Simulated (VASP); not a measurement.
# Bi: single point with PBEsol+D3(BJ)

Bi:

```
Bi
1.0
    -1.72056    1.72056    2.69405
     1.72056   -1.72056    2.69405
     1.72056    1.72056   -2.69405
Bi
1
Direct
  0.00000 0.00000 0.00000
```

- Program: VASP 6.6.1
- Task: single point
- Functional: PBEsol
- Dispersion: D3(BJ)
- Potentials or basis: VASP PAW PBE potentials, release 64 (Bi_d)
- Cutoff: 520 eV
- k mesh: 18 × 18 × 18
- Occupations: gaussian, width 0.15 eV
- Spin: no spin polarisation

The pressure is -5.5 GPa. The band gap on the k mesh is zero (an odd number of electrons rules out a gap without spin polarisation) and the dispersion energy per atom is -0.510 eV.

Stress tensor (GPa, compression positive):
```
-5.73  0.00  0.00
 0.00 -5.73  0.00
 0.00  0.00 -5.10
```

Levels at points of the mesh, in eV from the Fermi level:
```
           k point  band 4  band 5  band 6  band 7  band 8  band 9  band 10  band 11
(0.00, 0.00, 0.00)  -22.97  -22.89  -13.45    4.67    4.80    4.80     8.51     9.18
(0.50, 0.00, 0.00)  -22.87  -22.85  -10.71   -5.15    2.42    4.03     6.74     8.84
(0.50, 0.50, 0.00)  -22.87  -22.80   -9.37   -4.12   -0.33    0.39     3.75     4.99
(0.50, 0.50, 0.50)  -22.86  -22.85  -10.28   -4.77    1.14    1.14     4.72     5.90
```

Wall time 3.4 min on 1 thread of Intel(R) Xeon(R) Platinum 8375C CPU @ 2.90GHz (Ice Lake) (shared host), peak memory 0.31 GiB.

Caveat: the cell stands under tension; the PAW data sets were made with another functional, which shifts forces and pressure a little; spin-orbit coupling is left out, which moves the levels of the heavy elements.
